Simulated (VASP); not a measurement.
Input of a VASP 6.6.1 run:

File INCAR:

```
SYSTEM = Cr
PREC     = Accurate       ! precision mode
ENCUT    = 500            ! plane-wave cutoff, eV
EDIFF    = 1E-6           ! SCF threshold, eV
ISMEAR   = -1             ! smearing method
SIGMA    = 0.06122561905347299 ! smearing width, eV
LREAL    = .False.        ! projectors in reciprocal space
LASPH    = .True.         ! aspherical terms in the spheres
NELM     = 120            ! most SCF steps
ALGO     = Normal         ! electronic algorithm
ISIF     = 2              ! what is computed and relaxed
LWAVE    = .False.        ! write WAVECAR
LCHARG   = .False.        ! write CHGCAR
GGA      = PE             ! functional
NBANDS   = 12             ! bands
GGA_COMPAT= .False.
```

KPOINTS

```
Automatic mesh
0
Gamma
  26 26 26
  0 0 0
```

The input POSCAR:

```
Cr
1.0
    0.0000000000      1.8472739886      1.8472739886
    1.8472739886      0.0000000000      1.8472739886
    1.8472739886      1.8472739886      0.0000000000
Cr
1
Direct
    0.0000000000      0.0000000000      0.0000000000
```

Potentials or basis: VASP PAW PBE potentials, release 64 (Cr_pv).

The run is started by

```bash
$ cat potpaw_PBE.64/Cr_pv/POTCAR > POTCAR
$ mpirun -np 1 vasp_std > vasp.out
```

Problem. What does it give for the pressure?

Solution. -12.8 GPa.

Problem. Estimate the band gap on the k mesh.

Solution. Zero (bands 6 and 7 overlap by 2.68 eV).

Caveat: the cell stands under tension; the run has no spin polarisation. Spin polarisation is off, so any magnetic state and its effect on volume and gap are missing.

Cost: the PBE single point behind this needed 27 s of wall time on one MPI rank of Intel Xeon 6975P-C (Granite Rapids). The host was shared with other jobs.
